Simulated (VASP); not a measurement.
# Si (Fd-3m) in VASP: vibrations by perturbation theory with PBE

Aim: the vibrations by perturbation theory of Si with PBE.

Everything below comes from runs of VASP 6.6.1. Logs are shortened: lines on timing, memory, paths and dates and some standing lists are left out, and cuts for length are marked.

## (1) The cell of the first run

Symmetry: Fd-3m, No. 227, cubic system. Conventional cell: a = 5.431 Å, b = 5.431 Å, c = 5.431 Å, α = 90.00°, β = 90.00°, γ = 90.00°. Si (site symmetry -43m) has 4 Si at 2.35 Å within 3.1 Å.

## (2) Vibrations by perturbation theory, PBE

File INCAR:

```
PREC = Accurate
ENCUT = 500
EDIFF = 1E-8
ISMEAR = 0
SIGMA = 0.01
LREAL = False
LASPH = True
NELM = 120
ALGO = Normal
ISIF = 2
LWAVE = False
LCHARG = True
GGA = PE
NBANDS = 11
IBRION = 8
NSW = 1
GGA_COMPAT = False
```

File KPOINTS:

```
Automatic mesh
0
Gamma
  6 6 6
```

File POSCAR:

```
Si
1.0
    0.0000000000      2.7155000000      2.7155000000
    2.7155000000      0.0000000000      2.7155000000
    2.7155000000      2.7155000000      0.0000000000
Si
2
Direct
    0.1250000000      0.1250000000      0.1250000000
    0.8750000000      0.8750000000      0.8750000000
```

Potentials or basis: VASP PAW PBE potentials, release 64 (Si).

Run with:

```bash
$ cat potpaw_PBE.64/Si/POTCAR > POTCAR
$ mpirun -np 1 vasp_std > vasp.out
```

OUTCAR:

```text
PREC = Accurate
   ENCUT = 500
   EDIFF = 1E-8
   ISMEAR = 0
   LREAL = False
   LASPH = True
   NELM = 120
   ISIF = 2
   GGA = PE
   IBRION = 8
   NSW = 1

 ion  position               nearest neighbor table
   1  0.125  0.125  0.125-   2 2.35   2 2.35   2 2.35   2 2.35
   2  0.875  0.875  0.875-   1 2.35   1 2.35   1 2.35   1 2.35

  LATTYP: Found a face centered cubic cell.
 ALAT       =     5.4310000000

  Lattice vectors:

 A1 = (   0.0000000000,   2.7155000000,   2.7155000000)
 A2 = (   2.7155000000,   0.0000000000,   2.7155000000)
 A3 = (   2.7155000000,   2.7155000000,   0.0000000000)

Analysis of symmetry for initial positions (statically):
=====================================================================
 Subroutine PRICEL returns:
 Original cell was already a primitive cell.

 Routine SETGRP: Setting up the symmetry group for a
 face centered cubic supercell.

 Subroutine GETGRP returns: Found 48 space group operations
 (whereof 12 operations were pure point group operations)
 out of a pool of 48 trial point group operations.

The static configuration has the point symmetry D_3d.
 The point group associated with its full space group is O_h .

Analysis of symmetry for dynamics (positions and initial velocities):
=====================================================================
 Subroutine PRICEL returns:
 Original cell was already a primitive cell.

 Routine SETGRP: Setting up the symmetry group for a
 face centered cubic supercell.

 Subroutine GETGRP returns: Found 48 space group operations
 (whereof 12 operations were pure point group operations)
 out of a pool of 48 trial point group operations.

The dynamic configuration has the point symmetry D_3d.
 The point group associated with its full space group is O_h .

 Subroutine INISYM returns: Found 48 space group operations
 (whereof 12 operations are pure point group operations),
 and found     1 'primitive' translations

----------------------------------------------------------------------------------------

                                     Primitive cell

  volume of cell :      40.0479

  direct lattice vectors                    reciprocal lattice vectors
     0.000000000  2.715500000  2.715500000    -0.184128153  0.184128153  0.184128153
     2.715500000  0.000000000  2.715500000     0.184128153 -0.184128153  0.184128153
     2.715500000  2.715500000  0.000000000     0.184128153  0.184128153 -0.184128153

  length of vectors
     3.840296929  3.840296929  3.840296929     0.318919316  0.318919316  0.318919316

  position of ions in fractional coordinates (direct lattice)
     0.125000000  0.125000000  0.125000000
     0.875000000  0.875000000  0.875000000

  ion indices of the primitive-cell ions
   primitive index   ion index
                 1           1
                 2           2

----------------------------------------------------------------------------------------

 KPOINTS: Automatic mesh

Automatic generation of k-mesh.
 Grid dimensions read from file:
 generate k-points for:    6    6    6

 Generating k-lattice:

  Cartesian coordinates                     Fractional coordinates (reciprocal lattice)
    -0.030688026  0.030688026  0.030688026     0.166666667  0.000000000  0.000000000
     0.030688026 -0.030688026  0.030688026     0.000000000  0.166666667  0.000000000
     0.030688026  0.030688026 -0.030688026     0.000000000  0.000000000  0.166666667

  Length of vectors
     0.053153219  0.053153219  0.053153219

  Shift w.r.t. Gamma in fractional coordinates (k-lattice)
     0.000000000  0.000000000  0.000000000

 Subroutine IBZKPT returns following result:
 ===========================================

 Found     16 irreducible k-points:

 Following reciprocal coordinates:
            Coordinates               Weight
  0.000000  0.000000  0.000000      1.000000
  0.166667  0.000000  0.000000      8.000000
  0.333333  0.000000  0.000000      8.000000
  0.500000  0.000000  0.000000      4.000000
  0.166667  0.166667  0.000000      6.000000
  0.333333  0.166667  0.000000     24.000000
[... 8 lines left out ...]
 -0.333333  0.333333  0.166667     24.000000
 -0.333333  0.500000  0.166667     12.000000
   k-points           NKPTS =     16   k-points in BZ     NKDIM =     16   number of bands    NBANDS=     11
   number of dos      NEDOS =    301   number of ions     NIONS =      2
   total plane-waves  NPLWV =  21952
   dimension x,y,z NGX =    28 NGY =   28 NGZ =   28
   dimension x,y,z NGXF=    56 NGYF=   56 NGZF=   56
   ions per type =               2
   NGX,Y,Z   is equivalent  to a cutoff of  12.12, 12.12, 12.12 a.u.
   NGXF,Y,Z  is equivalent  to a cutoff of  24.24, 24.24, 24.24 a.u.
 SYSTEM =  unknown system
   PREC   = accura    normal or accurate (medium, high low for compatibility)
   ISTART =      0    job   : 0-new  1-cont  2-samecut
   ICHARG =      2    charge: 1-file 2-atom 10-const
   ISPIN  =      1    spin polarized calculation?
   LNONCOLLINEAR =      F non collinear calculations
   LSORBIT =      F    spin-orbit coupling
   LASPH  =      T    aspherical Exc in radial PAW
   ENCUT  =  500.0 eV  36.75 Ry    6.06 a.u.   7.00  7.00  7.00*2*pi/ulx,y,z
   NELM   =    120;   NELMIN=  2; NELMDL= -5     # of ELM steps
   EDIFF  = 0.1E-07   stopping-criterion for ELM
   LREAL  =      F    real-space projection
   EDIFFG = 0.1E-06   stopping-criterion for IOM
   NSW    =      1    number of steps for IOM
   IBRION =      8    ionic relax: 0-MD 1-quasi-New 2-CG
   NFREE  =      0    steps in history (QN), initial steepest desc. (CG)
   ISIF   =      2    stress and relaxation
   ISYM   =      2    0-nonsym 1-usesym 2-fastsym
   POTIM  = 0.5000    time-step for ionic-motion
   TEBEG  =    0.0;   TEEND  =   0.0 temperature during run
   PSTRESS=    0.0 pullay stress
   NELECT =       8.0000    total number of electrons
   NUPDOWN=      -1.0000    fix difference up-down
   EMIN   =  10.00;   EMAX   =-10.00  energy-range for DOS
   EFERMI =   0.00;   METHOD = LEGACY
   ISMEAR =     0;   SIGMA  =   0.01  broadening in eV -4-tet -1-fermi 0-gaus
   EFERMI_NEDOS =   21; number of points for ismear=-14 and -15
   IALGO  =     38    algorithm
   IMIX   =      4    mixing-type and parameters
     AMIX     =   0.40;   BMIX     =  1.00
     AMIX_MAG =   1.60;   BMIX_MAG =  1.00
  volume/ion in A,a.u.               =      20.02       135.13
  Fermi-wavevector in a.u.,A,eV,Ry     =   0.956999  1.808467 12.460868  0.915848
  Thomas-Fermi vector in A             =   2.085978
   LORBIT       =      0    0 simple, 1 ext, 2 COOP (PROOUT), +10 PAW based schemes
   GGA     = PE    functional components
   LHFCALC =     F    Hartree Fock is set to
   AEXX    =    0.0000 exact exchange contribution
   IVDW    =     0    specifies the selected vdW correction
   LEPSILON=     F    determine dielectric tensor
   LRPA    =     F    only Hartree local field effects (RPA)
 non-spin polarized calculation
 Gauss-broadening in eV      SIGMA  =   0.01
  energy-cutoff  :      500.00
  volume of cell :       40.05
 maximum number of plane-waves:      1034
   NGX = 13   NGY = 13   NGZ = 13

--------------------------------------- Ionic step        1  -------------------------------------------

 number of electron       8.0000001 magnetization

 Free energy of the ion-electron system (eV)
  ---------------------------------------------------
  ext. energy  EPLUGINS =         0.00000000
  ---------------------------------------------------
  free energy    TOTEN  =       -10.82098359 eV

  energy without entropy =      -10.82098359  energy(sigma->0) =      -10.82098359

 E-fermi :   5.9038     XC(G=0):  -9.4036

 val. band max:        5.8323468499   @ k =   0.0000   0.0000   0.0000
 cond. band min:       6.5401838169   @ k =   0.5000   0.5000   0.0000
 fundamental gap:      0.7078369670
 Fermi energy:         5.9038440232

 k-point     1 :       0.0000    0.0000    0.0000
  band No.  band energies     occupation
      1      -6.1255      2.00000
      2       5.8323      2.00000
      3       5.8323      2.00000
      4       5.8323      2.00000
      5       8.3946      0.00000
      6       8.3946      0.00000
      7       8.3946      0.00000
      8       9.2049      0.00000
      9      13.5481      0.00000
     10      13.5481      0.00000
     11      13.7913      0.00000
[... 197 lines left out ...]
 k-point    16 :      -0.3333    0.5000    0.1667
  band No.  band energies     occupation
      1      -1.8613      2.00000
      2      -1.8613      2.00000
      3       2.1894      2.00000
      4       2.1894      2.00000
      5       8.5793      0.00000
      6       8.5793      0.00000
      7      12.5950      0.00000
      8      12.5950      0.00000
      9      16.4060      0.00000
     10      16.4060      0.00000
     11      18.7888      0.00000

------------------------ aborting loop because EDIFF is reached ----------------------------------------

  FORCE on cell =-STRESS in cart. coord.  units (eV):
  Direction    XX          YY          ZZ          XY          YZ          ZX
  --------------------------------------------------------------------------------------
  -------------------------------------------------------------------------------------
  Total        0.4993652      0.4993652      0.4993652      0.0000000      0.0000000     -0.0000000
  in kB       19.9778808     19.9778808     19.9778808      0.0000000      0.0000000     -0.0000000
  external PRESSURE =      19.9778808 kB  Pullay stress =       0.0000000 kB

 VOLUME and BASIS-vectors are now :
 -----------------------------------------------------------------------------
  energy-cutoff  :      500.00
  volume of cell :       40.05
      direct lattice vectors                 reciprocal lattice vectors
     0.000000000  2.715500000  2.715500000    -0.184128153  0.184128153  0.184128153
     2.715500000  0.000000000  2.715500000     0.184128153 -0.184128153  0.184128153
     2.715500000  2.715500000  0.000000000     0.184128153  0.184128153 -0.184128153

 POSITION                                       TOTAL-FORCE (eV/Angst)
 -----------------------------------------------------------------------------------
      0.67888      0.67888      0.67888         0.000000      0.000000      0.000000
      4.75213      4.75213      4.75213        -0.000000     -0.000000     -0.000000
 -----------------------------------------------------------------------------------
    total drift:                               -0.000000     -0.000000     -0.000000

  FREE ENERGIE OF THE ION-ELECTRON SYSTEM (eV)
  ---------------------------------------------------
  free  energy   TOTEN  =       -10.8209835855 eV

  energy  without entropy=      -10.8209835855  energy(sigma->0) =      -10.82098359

[... ionic steps 2 to 3 ...]

--------------------------------------- Ionic step        4  -------------------------------------------

 Free energy of the ion-electron system (eV)
  ---------------------------------------------------
  ---------------------------------------------------
  free energy    TOTEN  =        -0.01743533 eV

  energy without entropy =       -0.01743533

------------------------ aborting loop because EDIFF is reached ----------------------------------------

 INTERNAL STRAIN TENSOR  FOR ION    1  DIRECTION 1   (eV/Angst):
 -----------------------------------------------------------------------------
     0.00665  0.00000  0.00000
    -0.00000 -0.00193 -9.50385
     0.00000 -9.50385 -0.00193

 INTERNAL STRAIN TENSOR FOR ION    2 for displacements in x,y,z  (eV/Angst):
          X           Y           Z          XY          YZ          ZX
  --------------------------------------------------------------------------------
  x     0.00000     0.00000     0.00000     0.00000     9.50385    -0.00000
  y     0.00000     0.00000     0.00000    -0.00000    -0.00000     9.50385
  z     0.00000     0.00000     0.00000     9.50385    -0.00000     0.00000

 SECOND DERIVATIVES (NOT SYMMETRIZED)
 ------------------------------------
               1X          1Y          1Z          2X          2Y          2Z
  1X   -13.689926    0.000000    0.000000   13.689926    0.000000    0.000000
  1Y     0.000000  -13.689926    0.000000    0.000000   13.689926    0.000000
  1Z     0.000000    0.000000  -13.689926    0.000000    0.000000   13.689926
  2X    13.689926    0.000000    0.000000  -13.689926    0.000000    0.000000
  2Y     0.000000   13.689926    0.000000    0.000000  -13.689926    0.000000
  2Z     0.000000    0.000000   13.689926    0.000000    0.000000  -13.689926

 Eigenvectors and eigenvalues of the dynamical matrix
 ----------------------------------------------------

   1 f  =   15.435797 THz    96.985973 2PiTHz  514.882768 cm-1    63.837299 meV
             X         Y         Z           dx          dy          dz
      0.678875  0.678875  0.678875     0.000000   -0.707107    0.000000
      4.752125  4.752125  4.752125     0.000000    0.707107    0.000000
[... 21 lines left out ...]
   6 f  =    0.000000 THz     0.000000 2PiTHz    0.000000 cm-1     0.000000 meV
             X         Y         Z           dx          dy          dz
      0.678875  0.678875  0.678875     0.000000    0.000000    0.707107
      4.752125  4.752125  4.752125     0.000000    0.000000    0.707107

--------------------------------------------------------------------------------------------------------

 ELASTIC MODULI CONTR FROM IONIC RELAXATION (kBar)
 Direction    XX          YY          ZZ          XY          YZ          ZX
 --------------------------------------------------------------------------------
 XX           0.0000      0.0000      0.0000      0.0000      0.0000      0.0000
 YY           0.0000      0.0000      0.0000      0.0000      0.0000      0.0000
 ZZ           0.0000      0.0000      0.0000      0.0000      0.0000      0.0000
 XY           0.0000      0.0000      0.0000   -263.9546     -0.0000      0.0000
 YZ           0.0000      0.0000      0.0000     -0.0000   -263.9546      0.0000
 ZX           0.0000      0.0000      0.0000      0.0000      0.0000   -263.9546
 --------------------------------------------------------------------------------
```

Wall time 20 s (1 thread of Intel Xeon 8481C, shared host); peak memory 0.18 GiB.

Results:

* Highest phonon frequency at Γ: 515 cm⁻¹

Phonon frequencies in cm⁻¹ (negative: imaginary):
```tsv
q point	frequencies
(0.000, 0.000, 0.000)	0 0 0 515 515 515
```

Caveat: the cell stands under pressure or tension, which shifts response properties.
